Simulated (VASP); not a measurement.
# Zn2Pb3 (P-4m2) in VASP: single point with PBE

Aim: the single point of Zn2Pb3 with PBE.

Program: VASP 6.6.1. These are calculated values, not measurements. Logs are shortened: lines on timing, memory, paths and dates and some standing lists are left out, and cuts for length are marked.

## 1. The cell of the first run

Symmetry: P-4m2, No. 115, tetragonal system. The conventional cell has a = 4.022 Å, b = 4.022 Å, c = 8.424 Å, α = 90.00°, β = 90.00°, γ = 90.00°. Within 3.8 Å of Zn (site symmetry 2mm) lie 7 Pb at 2.91 to 3.19 Å. Within 4.1 Å of Pb (site symmetry 2mm) lie 5 Zn at 3.03 to 3.19 Å and 10 Pb at 3.57 to 4.02 Å. Within 3.8 Å of Pb (site symmetry -4m2) lie 4 Zn at 2.91 Å and 4 Pb at 3.73 Å.

The cell was generated, and may not be a known phase.

## 2. Single point, PBE

INCAR reads:

```
  PREC = Accurate
  ENCUT = 500
  EDIFF = 1E-6
  ISMEAR = 0
  SIGMA = 0.1
  LREAL = F
  LASPH = T
  NELM = 120
  ALGO = Normal
  ISIF = 2
  LWAVE = F
  LCHARG = T
  GGA = PE
  LELF = T
  LVHAR = T
  NBANDS = 41
  GGA_COMPAT = F
```

KPOINTS reads:

```
regular mesh
0
Gamma
  4 4 2
```

POSCAR reads:

```
Zn2Pb3
1.0
    4.0220361838      0.0000000000      0.0000000000
    0.0000000000      4.0220361838      0.0000000000
    0.0000000000      0.0000000000      8.4238817360
Zn Pb
2 3
Direct
    0.5000000000      0.0000000000      0.2491825160
    0.0000000000      0.5000000000      0.7508174840
    0.0000000000      0.5000000000      0.3723351844
    0.5000000000      0.0000000000      0.6276648156
    0.5000000000      0.5000000000      0.0000000000
```

Potentials or basis: VASP PAW PBE potentials, release 64 (Zn, Pb_d).

Launch:

```console
cat potpaw_PBE.64/Zn/POTCAR potpaw_PBE.64/Pb_d/POTCAR > POTCAR
mpirun -np 1 vasp_std > vasp.out
```

OUTCAR:

```text
PREC = Accurate
   ENCUT = 500
   EDIFF = 1E-6
   ISMEAR = 0
   LREAL = F
   LASPH = T
   NELM = 120
   ISIF = 2
   GGA = PE

 ion  position               nearest neighbor table
   1  0.500  0.000  0.249-   5 2.91   5 2.91   3 3.03   3 3.03   3 3.03   3 3.03   4 3.19
   2  0.000  0.500  0.751-   5 2.91   5 2.91   4 3.03   4 3.03   4 3.03   4 3.03   3 3.19
   3  0.000  0.500  0.372-   1 3.03   1 3.03   1 3.03   1 3.03   2 3.19   4 3.57   4 3.57   4 3.57
                             4 3.57   5 3.73   5 3.73
   4  0.500  0.000  0.628-   2 3.03   2 3.03   2 3.03   2 3.03   1 3.19   3 3.57   3 3.57   3 3.57
                             3 3.57   5 3.73   5 3.73
   5  0.500  0.500  0.000-   1 2.91   2 2.91   1 2.91   2 2.91   3 3.73   4 3.73   4 3.73   3 3.73

  LATTYP: Found a simple tetragonal cell.
 ALAT       =     4.0220361838
 C/A-ratio  =     2.0944321113

  Lattice vectors:

 A1 = (   4.0220361838,   0.0000000000,   0.0000000000)
 A2 = (   0.0000000000,   4.0220361838,   0.0000000000)
 A3 = (   0.0000000000,   0.0000000000,   8.4238817360)

Analysis of symmetry for initial positions (statically):
=====================================================================
 Subroutine PRICEL returns:
 Original cell was already a primitive cell.

 Routine SETGRP: Setting up the symmetry group for a
 simple tetragonal supercell.

 Subroutine GETGRP returns: Found  8 space group operations
 (whereof  8 operations were pure point group operations)
 out of a pool of 16 trial point group operations.

The static configuration has the point symmetry D_2d.

Analysis of symmetry for dynamics (positions and initial velocities):
=====================================================================
 Subroutine PRICEL returns:
 Original cell was already a primitive cell.

 Routine SETGRP: Setting up the symmetry group for a
 simple tetragonal supercell.

 Subroutine GETGRP returns: Found  8 space group operations
 (whereof  8 operations were pure point group operations)
 out of a pool of 16 trial point group operations.

The dynamic configuration has the point symmetry D_2d.

 Subroutine INISYM returns: Found  8 space group operations
 (whereof  8 operations are pure point group operations),
 and found     1 'primitive' translations

----------------------------------------------------------------------------------------

                                     Primitive cell

  volume of cell :     136.2712

  direct lattice vectors                    reciprocal lattice vectors
     4.022036184  0.000000000  0.000000000     0.248630284  0.000000000  0.000000000
     0.000000000  4.022036184  0.000000000     0.000000000  0.248630284  0.000000000
     0.000000000  0.000000000  8.423881736     0.000000000  0.000000000  0.118710119

  length of vectors
     4.022036184  4.022036184  8.423881736     0.248630284  0.248630284  0.118710119

  position of ions in fractional coordinates (direct lattice)
     0.500000000  0.000000000  0.249182516
     0.000000000  0.500000000  0.750817484
     0.000000000  0.500000000  0.372335184
     0.500000000  0.000000000  0.627664816
     0.500000000  0.500000000  0.000000000

  ion indices of the primitive-cell ions
   primitive index   ion index
                 1           1
                 2           2
                 3           3
                 4           4
                 5           5

----------------------------------------------------------------------------------------

 KPOINTS: regular mesh

Automatic generation of k-mesh.
 Grid dimensions read from file:
 generate k-points for:    4    4    2

 Generating k-lattice:

  Cartesian coordinates                     Fractional coordinates (reciprocal lattice)
     0.062157571  0.000000000  0.000000000     0.250000000  0.000000000  0.000000000
     0.000000000  0.062157571  0.000000000     0.000000000  0.250000000  0.000000000
     0.000000000  0.000000000  0.059355059     0.000000000  0.000000000  0.500000000

  Length of vectors
     0.062157571  0.062157571  0.059355059

  Shift w.r.t. Gamma in fractional coordinates (k-lattice)
     0.000000000  0.000000000  0.000000000

 Subroutine IBZKPT returns following result:
 ===========================================

 Found     12 irreducible k-points:

 Following reciprocal coordinates:
            Coordinates               Weight
  0.000000  0.000000  0.000000      1.000000
  0.250000  0.000000  0.000000      4.000000
  0.500000  0.000000  0.000000      2.000000
  0.250000  0.250000  0.000000      4.000000
  0.500000  0.250000  0.000000      4.000000
  0.500000  0.500000  0.000000      1.000000
  0.000000  0.000000  0.500000      1.000000
  0.250000  0.000000  0.500000      4.000000
  0.500000  0.000000  0.500000      2.000000
  0.250000  0.250000  0.500000      4.000000
  0.500000  0.250000  0.500000      4.000000
  0.500000  0.500000  0.500000      1.000000
   k-points           NKPTS =     12   k-points in BZ     NKDIM =     12   number of bands    NBANDS=     41
   number of dos      NEDOS =    301   number of ions     NIONS =      5
   total plane-waves  NPLWV =  57600
   dimension x,y,z NGX =    30 NGY =   30 NGZ =   64
   dimension x,y,z NGXF=    60 NGYF=   60 NGZF=  128
   ions per type =               2   3
   NGX,Y,Z   is equivalent  to a cutoff of  12.40, 12.40, 12.63 a.u.
   NGXF,Y,Z  is equivalent  to a cutoff of  24.80, 24.80, 25.26 a.u.
 SYSTEM =  unknown system
   PREC   = accura    normal or accurate (medium, high low for compatibility)
   ISTART =      0    job   : 0-new  1-cont  2-samecut
   ICHARG =      2    charge: 1-file 2-atom 10-const
   ISPIN  =      1    spin polarized calculation?
   LNONCOLLINEAR =      F non collinear calculations
   LSORBIT =      F    spin-orbit coupling
   LASPH  =      T    aspherical Exc in radial PAW
   ENCUT  =  500.0 eV  36.75 Ry    6.06 a.u.   7.33  7.33 15.36*2*pi/ulx,y,z
   NELM   =    120;   NELMIN=  2; NELMDL= -5     # of ELM steps
   EDIFF  = 0.1E-05   stopping-criterion for ELM
   LREAL  =      F    real-space projection
   EDIFFG = 0.1E-04   stopping-criterion for IOM
   NSW    =      0    number of steps for IOM
   IBRION =     -1    ionic relax: 0-MD 1-quasi-New 2-CG
   NFREE  =      0    steps in history (QN), initial steepest desc. (CG)
   ISIF   =      2    stress and relaxation
   ISYM   =      2    0-nonsym 1-usesym 2-fastsym
   POTIM  = 0.5000    time-step for ionic-motion
   TEBEG  =    0.0;   TEEND  =   0.0 temperature during run
   PSTRESS=    0.0 pullay stress
   NELECT =      66.0000    total number of electrons
   NUPDOWN=      -1.0000    fix difference up-down
   EMIN   =  10.00;   EMAX   =-10.00  energy-range for DOS
   EFERMI =   0.00;   METHOD = LEGACY
   ISMEAR =     0;   SIGMA  =   0.10  broadening in eV -4-tet -1-fermi 0-gaus
   EFERMI_NEDOS =   21; number of points for ismear=-14 and -15
   IALGO  =     38    algorithm
   IMIX   =      4    mixing-type and parameters
     AMIX     =   0.40;   BMIX     =  1.00
     AMIX_MAG =   1.60;   BMIX_MAG =  1.00
  volume/ion in A,a.u.               =      27.25       183.92
  Fermi-wavevector in a.u.,A,eV,Ry     =   1.285646  2.429519 22.488875  1.652886
  Thomas-Fermi vector in A             =   2.417768
   LORBIT       =      0    0 simple, 1 ext, 2 COOP (PROOUT), +10 PAW based schemes
   GGA     = PE    functional components
   LHFCALC =     F    Hartree Fock is set to
   AEXX    =    0.0000 exact exchange contribution
   IVDW    =     0    specifies the selected vdW correction
   LEPSILON=     F    determine dielectric tensor
   LRPA    =     F    only Hartree local field effects (RPA)
 non-spin polarized calculation
 Gauss-broadening in eV      SIGMA  =   0.10
  energy-cutoff  :      500.00
  volume of cell :      136.27
 maximum number of plane-waves:      3503
 NGX is ok and might be reduce to    30

 number of electron      66.0000077 magnetization

 Free energy of the ion-electron system (eV)
  ---------------------------------------------------
  ext. energy  EPLUGINS =         0.00000000
  ---------------------------------------------------
  free energy    TOTEN  =       -12.19260214 eV

  energy without entropy =      -12.18046457  energy(sigma->0) =      -12.18653335

 E-fermi :   5.1627     XC(G=0):  -9.8995

 val. band max:        5.1599646502   @ k =   0.5000   0.2500   0.5000
 cond. band min:       5.2254300534   @ k =   0.5000   0.5000   0.5000
 fundamental gap:      0.0654654032
 Fermi energy:         5.1626682724

 k-point     1 :       0.0000    0.0000    0.0000
  band No.  band energies     occupation
      1     -11.9750      2.00000
      2     -11.9575      2.00000
      3     -11.9307      2.00000
      4     -11.9307      2.00000
      5     -11.9104      2.00000
      6     -11.8827      2.00000
[... 33 lines left out ...]
     40       9.2572      0.00000
     41      10.6755      0.00000

 k-point     2 :       0.2500    0.0000    0.0000
  band No.  band energies     occupation
      1     -11.9597      2.00000
      2     -11.9459      2.00000
      3     -11.9336      2.00000
      4     -11.9297      2.00000
      5     -11.9101      2.00000
      6     -11.8846      2.00000
[... 33 lines left out ...]
     40      10.2266      0.00000
     41      11.2130      0.00000

 k-point     3 :       0.5000    0.0000    0.0000
  band No.  band energies     occupation
      1     -11.9626      2.00000
      2     -11.9495      2.00000
      3     -11.9369      2.00000
      4     -11.9275      2.00000
      5     -11.9137      2.00000
      6     -11.9010      2.00000
[... 33 lines left out ...]
     40       9.9783      0.00000
     41      10.0658      0.00000

 k-point     4 :       0.2500    0.2500    0.0000
  band No.  band energies     occupation
      1     -11.9745      2.00000
      2     -11.9557      2.00000
      3     -11.9333      2.00000
      4     -11.9203      2.00000
      5     -11.8868      2.00000
      6     -11.8799      2.00000
[... 297 lines left out ...]
     40      10.3389      0.00000
     41      10.7275      0.00000

 k-point    11 :       0.5000    0.2500    0.5000
  band No.  band energies     occupation
      1     -11.9790      2.00000
      2     -11.9764      2.00000
      3     -11.9267      2.00000
      4     -11.9136      2.00000
      5     -11.9013      2.00000
      6     -11.8943      2.00000
[... 33 lines left out ...]
     40      10.6061      0.00000
     41      10.6866      0.00000

 k-point    12 :       0.5000    0.5000    0.5000
  band No.  band energies     occupation
      1     -11.9761      2.00000
      2     -11.9690      2.00000
      3     -11.9638      2.00000
      4     -11.9638      2.00000
      5     -11.8719      2.00000
      6     -11.8647      2.00000
[... 33 lines left out ...]
     40       8.9645      0.00000
     41       9.0750      0.00000

------------------------ aborting loop because EDIFF is reached ----------------------------------------

  FORCE on cell =-STRESS in cart. coord.  units (eV):
  Direction    XX          YY          ZZ          XY          YZ          ZX
  --------------------------------------------------------------------------------------
  -------------------------------------------------------------------------------------
  Total        0.0449361      0.0449361     -0.2785379      0.0000000      0.0000000      0.0000000
  in kB        0.5283257      0.5283257     -3.2748444      0.0000000      0.0000000      0.0000000
  external PRESSURE =      -0.7393977 kB  Pullay stress =       0.0000000 kB

 VOLUME and BASIS-vectors are now :
 -----------------------------------------------------------------------------
  energy-cutoff  :      500.00
  volume of cell :      136.27
      direct lattice vectors                 reciprocal lattice vectors
     4.022036184  0.000000000  0.000000000     0.248630284  0.000000000  0.000000000
     0.000000000  4.022036184  0.000000000     0.000000000  0.248630284  0.000000000
     0.000000000  0.000000000  8.423881736     0.000000000  0.000000000  0.118710119

 POSITION                                       TOTAL-FORCE (eV/Angst)
 -----------------------------------------------------------------------------------
      2.01102      0.00000      2.09908         0.000000      0.000000      0.004221
      0.00000      2.01102      6.32480        -0.000000      0.000000     -0.004221
      0.00000      2.01102      3.13651         0.000000      0.000000      0.015063
      2.01102      0.00000      5.28737         0.000000      0.000000     -0.015063
      2.01102      2.01102      0.00000         0.000000     -0.000000      0.000000
 -----------------------------------------------------------------------------------
    total drift:                                0.000000      0.000000     -0.000000

  FREE ENERGIE OF THE ION-ELECTRON SYSTEM (eV)
  ---------------------------------------------------
  free  energy   TOTEN  =       -12.1926021367 eV

  energy  without entropy=      -12.1804645679  energy(sigma->0) =      -12.18653335
```

Wall time 96 s (1 thread of Intel Xeon 8481C, shared host); peak memory 0.25 GiB.

What came out:

```yaml
Free_energy: -12.1926 eV
Pressure: -0.1 GPa
Largest_force: 0.015 eV/Å
Band_gap_on_the_k_mesh: zero (bands 33 and 34 overlap by 2.55 eV)
```

Forces on the atoms (eV/Å):
```
Zn   0.000  0.000  0.004
Zn   0.000  0.000 -0.004
Pb   0.000  0.000  0.015
Pb   0.000  0.000 -0.015
Pb   0.000  0.000  0.000
```

Caveat: the k points lie up to 0.39 Å⁻¹ apart, too coarse for converged energies and pressures of a metal; spin-orbit coupling is left out, which moves the levels of the heavy elements.

The gap in the log of VASP goes by the Fermi energy; the results here count the filled bands.